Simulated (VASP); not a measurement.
# Be2ZnTe3 (P6_3mc) in VASP: single point with PBE

Aim: the single point of Be2ZnTe3 with PBE.

Program: VASP 6.6.1. These are calculated values, not measurements. Logs are shortened: lines on timing, memory, paths and dates and some standing lists are left out, and cuts for length are marked.

**1. The cell of the first run**

The structure is hexagonal, space group P6_3mc (No. 186). Conventional cell: a = 4.110 Å, b = 4.110 Å, c = 20.424 Å, α = 90.00°, β = 90.00°, γ = 120.00°. Be (site symmetry 3m) has 4 Te at 2.47 to 2.50 Å within 3.3 Å. Within 3.2 Å of Be (site symmetry 3m) lie 4 Te at 2.45 to 2.50 Å. Zn (site symmetry 3m) has 4 Te at 2.60 to 2.65 Å within 3.4 Å. Te (site symmetry 3m) has 4 Be at 2.47 to 2.50 Å within 3.3 Å. Te (site symmetry 3m) has 3 Be at 2.50 Å and 1 Zn at 2.65 Å within 3.3 Å. Within 3.2 Å of Te (site symmetry 3m) lie 1 Be at 2.45 Å and 3 Zn at 2.60 Å.

**2. Single point, PBE**

File INCAR:

```
PREC = Accurate
ENCUT = 520
EDIFF = 1E-6
ISMEAR = 0
SIGMA = 0.02
LREAL = False
LASPH = True
NELM = 60
ALGO = Normal
ISIF = 2
LWAVE = False
LCHARG = False
GGA = PE
NBANDS = 46
```

File KPOINTS:

```
regular mesh
0
Gamma
  12 12 2
```

File POSCAR:

```
Be2ZnTe3
1.0
    4.1098727773      0.0000000000      0.0000000000
   -2.0549363887      3.5592542315      0.0000000000
    0.0000000000      0.0000000000     20.4235880514
Be Zn Te
4 2 6
Direct
    0.6666666667      0.3333333333      0.1702866285
    0.6666666667      0.3333333333      0.8298833608
    0.3333333333      0.6666666667      0.3298833608
    0.3333333333      0.6666666667      0.6702866285
    0.6666666667      0.3333333333      0.5019910084
    0.3333333333      0.6666666667      0.0019910084
    0.6666666667      0.3333333333      0.2911430405
    0.6666666667      0.3333333333      0.6317958255
    0.6666666667      0.3333333333      0.9499011564
    0.3333333333      0.6666666667      0.1317958255
    0.3333333333      0.6666666667      0.4499011564
    0.3333333333      0.6666666667      0.7911430405
```

Potentials or basis: VASP PAW PBE potentials, release 64 (Be, Zn, Te).

On the command line:

```bash
$ cat potpaw_PBE.64/Be/POTCAR potpaw_PBE.64/Zn/POTCAR potpaw_PBE.64/Te/POTCAR > POTCAR
$ mpirun -np 1 vasp_std > vasp.out
```

OUTCAR:

```text
PREC = Accurate
   ENCUT = 520
   EDIFF = 1E-6
   ISMEAR = 0
   LREAL = False
   LASPH = True
   NELM = 60
   ISIF = 2
   GGA = PE

 ion  position               nearest neighbor table
   1  0.667  0.333  0.170-   7 2.47  10 2.50  10 2.50  10 2.50
   2  0.667  0.333  0.830-   9 2.45  12 2.50  12 2.50  12 2.50
   3  0.333  0.667  0.330-  11 2.45   7 2.50   7 2.50   7 2.50
   4  0.333  0.667  0.670-  12 2.47   8 2.50   8 2.50   8 2.50
   5  0.667  0.333  0.502-  11 2.60  11 2.60  11 2.60   8 2.65
   6  0.333  0.667  0.002-   9 2.60   9 2.60   9 2.60  10 2.65
   7  0.667  0.333  0.291-   1 2.47   3 2.50   3 2.50   3 2.50
   8  0.667  0.333  0.632-   4 2.50   4 2.50   4 2.50   5 2.65
   9  0.667  0.333  0.950-   2 2.45   6 2.60   6 2.60   6 2.60
  10  0.333  0.667  0.132-   1 2.50   1 2.50   1 2.50   6 2.65
  11  0.333  0.667  0.450-   3 2.45   5 2.60   5 2.60   5 2.60
  12  0.333  0.667  0.791-   4 2.47   2 2.50   2 2.50   2 2.50

  LATTYP: Found a hexagonal cell.
 ALAT       =     4.1098727773
 C/A-ratio  =     4.9693966597

  Lattice vectors:

 A1 = (   4.1098727773,   0.0000000000,   0.0000000000)
 A2 = (  -2.0549363887,   3.5592542315,   0.0000000000)
 A3 = (   0.0000000000,   0.0000000000,  20.4235880514)

Analysis of symmetry for initial positions (statically):
=====================================================================
 Subroutine PRICEL returns:
 Original cell was already a primitive cell.

 Routine SETGRP: Setting up the symmetry group for a
 hexagonal supercell.

 Subroutine GETGRP returns: Found 12 space group operations
 (whereof  6 operations were pure point group operations)
 out of a pool of 24 trial point group operations.

The static configuration has the point symmetry C_3v.
 The point group associated with its full space group is C_6v.

Analysis of symmetry for dynamics (positions and initial velocities):
=====================================================================
 Subroutine PRICEL returns:
 Original cell was already a primitive cell.

 Routine SETGRP: Setting up the symmetry group for a
 hexagonal supercell.

 Subroutine GETGRP returns: Found 12 space group operations
 (whereof  6 operations were pure point group operations)
 out of a pool of 24 trial point group operations.

The dynamic configuration has the point symmetry C_3v.
 The point group associated with its full space group is C_6v.

 Subroutine INISYM returns: Found 12 space group operations
[... 115 lines left out ...]
   ENCUT  =  520.0 eV  38.22 Ry    6.18 a.u.   7.64  7.64 37.97*2*pi/ulx,y,z
   NELM   =     60;   NELMIN=  2; NELMDL= -5     # of ELM steps
   EDIFF  = 0.1E-05   stopping-criterion for ELM
   LREAL  =      F    real-space projection
[... 7 lines left out ...]
   TEBEG  =    0.0;   TEEND  =   0.0 temperature during run
   PSTRESS=    0.0 pullay stress
   NELECT =      68.0000    total number of electrons
   NUPDOWN=      -1.0000    fix difference up-down
   EMIN   =  10.00;   EMAX   =-10.00  energy-range for DOS
   EFERMI =   0.00;   METHOD = LEGACY
   ISMEAR =     0;   SIGMA  =   0.02  broadening in eV -4-tet -1-fermi 0-gaus
   EFERMI_NEDOS =   21; number of points for ismear=-14 and -15
   IALGO  =     38    algorithm
   IMIX   =      4    mixing-type and parameters
     AMIX     =   0.40;   BMIX     =  1.00
     AMIX_MAG =   1.60;   BMIX_MAG =  1.00
  volume/ion in A,a.u.               =      24.90       168.01
  Fermi-wavevector in a.u.,A,eV,Ry     =   0.999550  1.888876 13.593592  0.999101
  Thomas-Fermi vector in A             =   2.131848
   LORBIT       =      0    0 simple, 1 ext, 2 COOP (PROOUT), +10 PAW based schemes
   GGA     = PE    functional components
   LHFCALC =     F    Hartree Fock is set to
   AEXX    =    0.0000 exact exchange contribution
   IVDW    =     0    specifies the selected vdW correction
   LEPSILON=     F    determine dielectric tensor
   LRPA    =     F    only Hartree local field effects (RPA)
 non-spin polarized calculation
 Gauss-broadening in eV      SIGMA  =   0.02
  energy-cutoff  :      520.00
  volume of cell :      298.76
 maximum number of plane-waves:      8140
 NGX is ok and might be reduce to    32

 number of electron      67.9999993 magnetization

 Free energy of the ion-electron system (eV)
  ---------------------------------------------------
  ext. energy  EPLUGINS =         0.00000000
  ---------------------------------------------------
  free energy    TOTEN  =       -40.43770507 eV

  energy without entropy =      -40.43770507  energy(sigma->0) =      -40.43770507

 E-fermi :   4.5639     XC(G=0):  -8.9323

 val. band max:        4.4216531826   @ k =   0.0000   0.0000   0.0000
 cond. band min:       6.0808377021   @ k =   0.5000   0.0000   0.0000
 fundamental gap:      1.6591845195
 Fermi energy:         4.5638716410

 k-point     1 :       0.0000    0.0000    0.0000
  band No.  band energies     occupation
      1      -7.8295      2.00000
      2      -7.6623      2.00000
      3      -7.5444      2.00000
      4      -7.1435      2.00000
      5      -6.9608      2.00000
      6      -6.6993      2.00000
[... 1165 lines left out ...]
     45       9.0327      0.00000
     46       9.0327      0.00000

 [... further k-points ...]
[... 5 lines left out ...]
  --------------------------------------------------------------------------------------
  -------------------------------------------------------------------------------------
  Total        0.2156964      0.2156964      0.2636194     -0.0000000      0.0000000      0.0000000
  in kB        1.1567354      1.1567354      1.4137369     -0.0000000      0.0000000      0.0000000
  external PRESSURE =       1.2424026 kB  Pullay stress =       0.0000000 kB

 VOLUME and BASIS-vectors are now :
 -----------------------------------------------------------------------------
  energy-cutoff  :      520.00
  volume of cell :      298.76
      direct lattice vectors                 reciprocal lattice vectors
     4.109872777  0.000000000  0.000000000     0.243316534  0.140478866  0.000000000
    -2.054936389  3.559254232  0.000000000     0.000000000  0.280957733  0.000000000
     0.000000000  0.000000000 20.423588051     0.000000000  0.000000000  0.048962993

 POSITION                                       TOTAL-FORCE (eV/Angst)
 -----------------------------------------------------------------------------------
      2.05494      1.18642      3.47786        -0.000000     -0.000000     -0.002232
      2.05494      1.18642     16.94920        -0.000000      0.000000     -0.000895
     -0.00000      2.37284      6.73740        -0.000000     -0.000000     -0.000895
     -0.00000      2.37284     13.68966        -0.000000      0.000000     -0.002232
      2.05494      1.18642     10.25246        -0.000000     -0.000000      0.002964
     -0.00000      2.37284      0.04066         0.000000      0.000000      0.002964
      2.05494      1.18642      5.94619        -0.000000      0.000000     -0.001028
      2.05494      1.18642     12.90354        -0.000000     -0.000000     -0.000502
      2.05494      1.18642     19.40039        -0.000000      0.000000      0.001694
     -0.00000      2.37284      2.69174        -0.000000      0.000000     -0.000502
     -0.00000      2.37284      9.18860        -0.000000     -0.000000      0.001694
     -0.00000      2.37284     16.15798        -0.000000      0.000000     -0.001028
 -----------------------------------------------------------------------------------
    total drift:                               -0.000000      0.000000      0.001679

  FREE ENERGIE OF THE ION-ELECTRON SYSTEM (eV)
  ---------------------------------------------------
  free  energy   TOTEN  =       -40.4377050674 eV

  energy  without entropy=      -40.4377050674  energy(sigma->0) =      -40.43770507
```

stdout:

```text
POSCAR found type information on POSCAR BeZnTe
 POSCAR found :  3 types and      12 ions
 scaLAPACK will be used
 LDA part: xc-table for (Slater+PW92), standard interpolation
 POSCAR, INCAR and KPOINTS ok, starting setup
 FFT: planning ... GRIDC
 FFT: planning ... GRID_SOFT
 FFT: planning ... GRID
 WAVECAR not read
 entering main loop
```

Run time: 13 min. Hardware: 1 thread of Intel Xeon (Emerald Rapids), shared host; peak memory 0.71 GiB.

Results:

* Free energy: -40.4377 eV
* Pressure: 0.1 GPa
* Band gap on the k mesh: 1.66 eV (least direct gap 2.09 eV)

Forces on the atoms (eV/Å):
```
Be   0.000  0.000 -0.002
Be   0.000  0.000 -0.001
Be   0.000  0.000 -0.001
Be   0.000  0.000 -0.002
Zn   0.000  0.000  0.003
Zn   0.000  0.000  0.003
Te   0.000  0.000 -0.001
Te   0.000  0.000 -0.001
Te   0.000  0.000  0.002
Te   0.000  0.000 -0.001
Te   0.000  0.000  0.002
Te   0.000  0.000 -0.001
```

Levels at points of the mesh, in eV from the valence-band top:
```tsv
k point	band 30	band 31	band 32	band 33	band 34	band 35	band 36	band 37	band 38	band 39
(0.00, 0.00, 0.00)	-0.43	-0.13	-0.13	0.00	0.00	2.09	2.18	2.27	2.68	2.93
(0.50, 0.00, 0.00)	-1.98	-1.91	-1.76	-1.33	-1.10	1.66	1.98	2.07	2.36	2.37
(0.00, 0.00, 0.50)	-0.86	-0.06	-0.06	-0.06	-0.06	2.12	2.12	2.69	2.69	2.95
(0.50, 0.00, 0.50)	-2.06	-2.06	-2.06	-1.20	-1.20	1.92	1.92	2.12	2.12	2.72
```

Caveat: spin-orbit coupling is left out, which moves the levels of the heavy elements. A k mesh can miss the band edges.
